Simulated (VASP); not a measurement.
# SrHfSn3 (Pm-3m) in VASP: single point with PBE

Aim: the single point of SrHfSn3 with PBE.

Everything below comes from runs of VASP 6.6.1. Logs are shortened: lines on timing, memory, paths and dates and some standing lists are left out, and cuts for length are marked.

## Step 1: The cell of the first run

Symmetry: Pm-3m, No. 221, cubic system. Conventional cell: a = 5.546 Å, b = 5.546 Å, c = 5.546 Å, α = 90.00°, β = 90.00°, γ = 90.00°. Sr (site symmetry m-3m) has 12 Sn at 3.92 Å and 8 Hf at 4.80 Å within 5.1 Å. Within 3.7 Å of Hf (site symmetry m-3m) lie 6 Sn at 2.77 Å. Sn (site symmetry 4/mmm) has 2 Hf at 2.77 Å within 3.7 Å.

## Step 2: Single point, PBE

Contents of INCAR:

```
  PREC = Accurate
  ENCUT = 500
  EDIFF = 1E-6
  ISMEAR = 0
  SIGMA = 0.1
  LREAL = F
  LASPH = T
  NELM = 120
  ALGO = Normal
  ISIF = 2
  LWAVE = F
  LCHARG = F
  GGA = PE
  NBANDS = 39
  GGA_COMPAT = F
```

Contents of KPOINTS:

```
regular mesh
0
Gamma
  8 8 8
```

Contents of POSCAR:

```
SrHfSn3
1.0
    5.5461501169      0.0000000000      0.0000000000
    0.0000000000      5.5461501169      0.0000000000
    0.0000000000      0.0000000000      5.5461501169
Sr Hf Sn
1 1 3
Direct
    0.0000000000      0.0000000000      0.0000000000
    0.5000000000      0.5000000000      0.5000000000
    0.0000000000      0.5000000000      0.5000000000
    0.5000000000      0.0000000000      0.5000000000
    0.5000000000      0.5000000000      0.0000000000
```

Potentials or basis: VASP PAW PBE potentials, release 64 (Sr_sv, Hf_pv, Sn_d).

Run with:

```sh
> cat potpaw_PBE.64/Sr_sv/POTCAR potpaw_PBE.64/Hf_pv/POTCAR potpaw_PBE.64/Sn_d/POTCAR > POTCAR
> mpirun -np 1 vasp_std > vasp.out
```

OUTCAR:

```text
PREC = Accurate
   ENCUT = 500
   EDIFF = 1E-6
   ISMEAR = 0
   LREAL = F
   LASPH = T
   NELM = 120
   ISIF = 2
   GGA = PE

 ion  position               nearest neighbor table
   1  0.000  0.000  0.000-   3 3.92   4 3.92   5 3.92   3 3.92   4 3.92   3 3.92   5 3.92   3 3.92
                             4 3.92   5 3.92   4 3.92   5 3.92
   2  0.500  0.500  0.500-   3 2.77   4 2.77   5 2.77   5 2.77   4 2.77   3 2.77
   3  0.000  0.500  0.500-   2 2.77   2 2.77   1 3.92   1 3.92   1 3.92   1 3.92
   4  0.500  0.000  0.500-   2 2.77   2 2.77   1 3.92   1 3.92   1 3.92   1 3.92
   5  0.500  0.500  0.000-   2 2.77   2 2.77   1 3.92   1 3.92   1 3.92   1 3.92

  LATTYP: Found a simple cubic cell.
 ALAT       =     5.5461501169

  Lattice vectors:

 A1 = (   5.5461501169,   0.0000000000,   0.0000000000)
 A2 = (   0.0000000000,   5.5461501169,   0.0000000000)
 A3 = (   0.0000000000,   0.0000000000,   5.5461501169)

Analysis of symmetry for initial positions (statically):
=====================================================================
 Subroutine PRICEL returns:
 Original cell was already a primitive cell.

 Routine SETGRP: Setting up the symmetry group for a
 simple cubic supercell.

 Subroutine GETGRP returns: Found 48 space group operations
 (whereof 48 operations were pure point group operations)
 out of a pool of 48 trial point group operations.

The static configuration has the point symmetry O_h .

Analysis of symmetry for dynamics (positions and initial velocities):
=====================================================================
 Subroutine PRICEL returns:
 Original cell was already a primitive cell.

 Routine SETGRP: Setting up the symmetry group for a
 simple cubic supercell.

 Subroutine GETGRP returns: Found 48 space group operations
 (whereof 48 operations were pure point group operations)
 out of a pool of 48 trial point group operations.

The dynamic configuration has the point symmetry O_h .

 Subroutine INISYM returns: Found 48 space group operations
 (whereof 48 operations are pure point group operations),
 and found     1 'primitive' translations

----------------------------------------------------------------------------------------

                                     Primitive cell

  volume of cell :     170.5984

  direct lattice vectors                    reciprocal lattice vectors
     5.546150117  0.000000000  0.000000000     0.180305253  0.000000000  0.000000000
     0.000000000  5.546150117  0.000000000     0.000000000  0.180305253  0.000000000
     0.000000000  0.000000000  5.546150117     0.000000000  0.000000000  0.180305253

  length of vectors
     5.546150117  5.546150117  5.546150117     0.180305253  0.180305253  0.180305253

  position of ions in fractional coordinates (direct lattice)
     0.000000000  0.000000000  0.000000000
     0.500000000  0.500000000  0.500000000
     0.000000000  0.500000000  0.500000000
     0.500000000  0.000000000  0.500000000
     0.500000000  0.500000000  0.000000000

  ion indices of the primitive-cell ions
   primitive index   ion index
                 1           1
                 2           2
                 3           3
                 4           4
                 5           5

----------------------------------------------------------------------------------------

 KPOINTS: regular mesh

Automatic generation of k-mesh.
 Grid dimensions read from file:
 generate k-points for:    8    8    8

 Generating k-lattice:

  Cartesian coordinates                     Fractional coordinates (reciprocal lattice)
     0.022538157  0.000000000  0.000000000     0.125000000  0.000000000  0.000000000
     0.000000000  0.022538157  0.000000000     0.000000000  0.125000000  0.000000000
     0.000000000  0.000000000  0.022538157     0.000000000  0.000000000  0.125000000

  Length of vectors
     0.022538157  0.022538157  0.022538157

  Shift w.r.t. Gamma in fractional coordinates (k-lattice)
     0.000000000  0.000000000  0.000000000

 Subroutine IBZKPT returns following result:
 ===========================================

 Found     35 irreducible k-points:

 Following reciprocal coordinates:
            Coordinates               Weight
  0.000000  0.000000  0.000000      1.000000
  0.125000  0.000000  0.000000      6.000000
  0.250000  0.000000  0.000000      6.000000
  0.375000  0.000000  0.000000      6.000000
  0.500000  0.000000  0.000000      3.000000
  0.125000  0.125000  0.000000     12.000000
[... 16 lines left out ...]
  0.375000  0.375000  0.125000     24.000000
  0.500000  0.375000  0.125000     24.000000
 [... further k-points ...]
   k-points           NKPTS =     35   k-points in BZ     NKDIM =     35   number of bands    NBANDS=     39
   number of dos      NEDOS =    301   number of ions     NIONS =      5
   total plane-waves  NPLWV =  64000
   dimension x,y,z NGX =    40 NGY =   40 NGZ =   40
   dimension x,y,z NGXF=    80 NGYF=   80 NGZF=   80
   ions per type =               1   1   3
   NGX,Y,Z   is equivalent  to a cutoff of  11.99, 11.99, 11.99 a.u.
   NGXF,Y,Z  is equivalent  to a cutoff of  23.98, 23.98, 23.98 a.u.
 SYSTEM =  unknown system
   PREC   = accura    normal or accurate (medium, high low for compatibility)
   ISTART =      0    job   : 0-new  1-cont  2-samecut
   ICHARG =      2    charge: 1-file 2-atom 10-const
   ISPIN  =      1    spin polarized calculation?
   LNONCOLLINEAR =      F non collinear calculations
   LSORBIT =      F    spin-orbit coupling
   LASPH  =      T    aspherical Exc in radial PAW
   ENCUT  =  500.0 eV  36.75 Ry    6.06 a.u.  10.11 10.11 10.11*2*pi/ulx,y,z
   NELM   =    120;   NELMIN=  2; NELMDL= -5     # of ELM steps
   EDIFF  = 0.1E-05   stopping-criterion for ELM
   LREAL  =      F    real-space projection
[... 7 lines left out ...]
   TEBEG  =    0.0;   TEEND  =   0.0 temperature during run
   PSTRESS=    0.0 pullay stress
   NELECT =      62.0000    total number of electrons
   NUPDOWN=      -1.0000    fix difference up-down
   EMIN   =  10.00;   EMAX   =-10.00  energy-range for DOS
   EFERMI =   0.00;   METHOD = LEGACY
   ISMEAR =     0;   SIGMA  =   0.10  broadening in eV -4-tet -1-fermi 0-gaus
   EFERMI_NEDOS =   21; number of points for ismear=-14 and -15
   IALGO  =     38    algorithm
   IMIX   =      4    mixing-type and parameters
     AMIX     =   0.40;   BMIX     =  1.00
     AMIX_MAG =   1.60;   BMIX_MAG =  1.00
  volume/ion in A,a.u.               =      34.12       230.25
  Fermi-wavevector in a.u.,A,eV,Ry     =   1.168280  2.207730 18.570309  1.364879
  Thomas-Fermi vector in A             =   2.304769
   LORBIT       =      0    0 simple, 1 ext, 2 COOP (PROOUT), +10 PAW based schemes
   GGA     = PE    functional components
   LHFCALC =     F    Hartree Fock is set to
   AEXX    =    0.0000 exact exchange contribution
   IVDW    =     0    specifies the selected vdW correction
   LEPSILON=     F    determine dielectric tensor
   LRPA    =     F    only Hartree local field effects (RPA)
 non-spin polarized calculation
 Gauss-broadening in eV      SIGMA  =   0.10
  energy-cutoff  :      500.00
  volume of cell :      170.60
 maximum number of plane-waves:      4385
   NGX = 21   NGY = 21   NGZ = 21

 number of electron      61.9999971 magnetization

 Free energy of the ion-electron system (eV)
  ---------------------------------------------------
  ext. energy  EPLUGINS =         0.00000000
  ---------------------------------------------------
  free energy    TOTEN  =       -23.88267649 eV

  energy without entropy =      -23.86892565  energy(sigma->0) =      -23.87580107

 E-fermi :   4.6134     XC(G=0):  -9.0613

 val. band max:        4.6123568745   @ k =   0.3750   0.3750   0.0000
 cond. band min:       4.6553807085   @ k =   0.1250   0.0000   0.0000
 fundamental gap:      0.0430238340
 Fermi energy:         4.6133723177

 k-point     1 :       0.0000    0.0000    0.0000
  band No.  band energies     occupation
      1     -32.2834      2.00000
      2     -26.0520      2.00000
      3     -26.0520      2.00000
      4     -26.0520      2.00000
      5     -16.6498      2.00000
      6     -16.6498      2.00000
[... 31 lines left out ...]
     38       7.0609      0.00000
     39       7.0609      0.00000

 k-point     2 :       0.1250    0.0000    0.0000
  band No.  band energies     occupation
      1     -32.2834      2.00000
      2     -26.0546      2.00000
      3     -26.0521      2.00000
      4     -26.0521      2.00000
      5     -16.6498      2.00000
      6     -16.6498      2.00000
[... 31 lines left out ...]
     38       6.9228      0.00000
     39       7.0711      0.00000

 k-point     3 :       0.2500    0.0000    0.0000
  band No.  band energies     occupation
      1     -32.2833      2.00000
      2     -26.0607      2.00000
      3     -26.0523      2.00000
      4     -26.0523      2.00000
      5     -16.6500      2.00000
      6     -16.6500      2.00000
[... 31 lines left out ...]
     38       7.3668      0.00000
     39       7.4441      0.00000

 k-point     4 :       0.3750    0.0000    0.0000
  band No.  band energies     occupation
      1     -32.2833      2.00000
      2     -26.0669      2.00000
      3     -26.0524      2.00000
      4     -26.0524      2.00000
      5     -16.6501      2.00000
      6     -16.6501      2.00000
[... 31 lines left out ...]
     38       7.4167      0.00000
     39       7.9179      0.00000
[... 754 lines left out ...]
     38       7.5958      0.00000
     39       7.6365      0.00000

 k-point    23 :       0.3750    0.3750    0.1250
  band No.  band energies     occupation
      1     -32.2832      2.00000
      2     -26.0674      2.00000
      3     -26.0674      2.00000
      4     -26.0554      2.00000
      5     -16.6562      2.00000
      6     -16.6483      2.00000
[... 31 lines left out ...]
     38       7.3988      0.00000
     39       7.7823      0.00000

 k-point    24 :       0.5000    0.3750    0.1250
  band No.  band energies     occupation
      1     -32.2832      2.00000
      2     -26.0699      2.00000
      3     -26.0675      2.00000
      4     -26.0555      2.00000
      5     -16.6566      2.00000
      6     -16.6482      2.00000
[... 31 lines left out ...]
     38       7.4316      0.00000
     39       7.6291      0.00000

 [... further k-points ...]

------------------------ aborting loop because EDIFF is reached ----------------------------------------

  FORCE on cell =-STRESS in cart. coord.  units (eV):
  Direction    XX          YY          ZZ          XY          YZ          ZX
  --------------------------------------------------------------------------------------
  -------------------------------------------------------------------------------------
  Total       -0.0570835     -0.0570835     -0.0570835     -0.0000000      0.0000000     -0.0000000
  in kB       -0.5361006     -0.5361006     -0.5361006     -0.0000000      0.0000000     -0.0000000
  external PRESSURE =      -0.5361006 kB  Pullay stress =       0.0000000 kB

 VOLUME and BASIS-vectors are now :
 -----------------------------------------------------------------------------
  energy-cutoff  :      500.00
  volume of cell :      170.60
      direct lattice vectors                 reciprocal lattice vectors
     5.546150117  0.000000000  0.000000000     0.180305253  0.000000000  0.000000000
     0.000000000  5.546150117  0.000000000     0.000000000  0.180305253  0.000000000
     0.000000000  0.000000000  5.546150117     0.000000000  0.000000000  0.180305253

 POSITION                                       TOTAL-FORCE (eV/Angst)
 -----------------------------------------------------------------------------------
      0.00000      0.00000      0.00000         0.000000      0.000000      0.000000
      2.77308      2.77308      2.77308         0.000000      0.000000      0.000000
      0.00000      2.77308      2.77308         0.000000      0.000000      0.000000
      2.77308      0.00000      2.77308         0.000000      0.000000      0.000000
      2.77308      2.77308      0.00000         0.000000      0.000000      0.000000
 -----------------------------------------------------------------------------------
    total drift:                               -0.000000     -0.000000     -0.000000

  FREE ENERGIE OF THE ION-ELECTRON SYSTEM (eV)
  ---------------------------------------------------
  free  energy   TOTEN  =       -23.8826764916 eV

  energy  without entropy=      -23.8689256450  energy(sigma->0) =      -23.87580107
```

Run time: 4.1 min. Hardware: 1 thread of Intel Xeon 8481C, shared host; peak memory 0.38 GiB.

Results:

| Quantity | Value |
| --- | --- |
| Free energy | -23.8827 eV |
| Pressure | -0.1 GPa |
| Band gap on the k mesh | zero (bands 31 and 32 overlap by 1.33 eV) |

Levels at points of the mesh, in eV from the Fermi level:
| k point | band 27 | band 28 | band 29 | band 30 | band 31 | band 32 | band 33 | band 34 | band 35 | band 36 |
| --- | --- | --- | --- | --- | --- | --- | --- | --- | --- | --- |
| (0.00, 0.00, 0.00) | -2.17 | -2.17 | 0.60 | 0.60 | 0.60 | 0.81 | 0.98 | 0.98 | 0.98 | 1.68 |
| (0.50, 0.00, 0.00) | -1.74 | -1.74 | -1.32 | -1.32 | -1.00 | -0.73 | 0.83 | 1.71 | 1.71 | 2.48 |
| (0.50, 0.50, 0.00) | -3.15 | -1.48 | -1.48 | -1.41 | -0.43 | -0.23 | -0.23 | 2.13 | 2.26 | 2.37 |
| (0.50, 0.50, 0.50) | -2.98 | -2.98 | -2.98 | -1.39 | -1.39 | 0.71 | 2.77 | 2.77 | 2.77 | 3.20 |

Caveat: spin-orbit coupling is left out, which moves the levels of the heavy elements.

The gap in the log of VASP goes by the Fermi energy; the results here count the filled bands.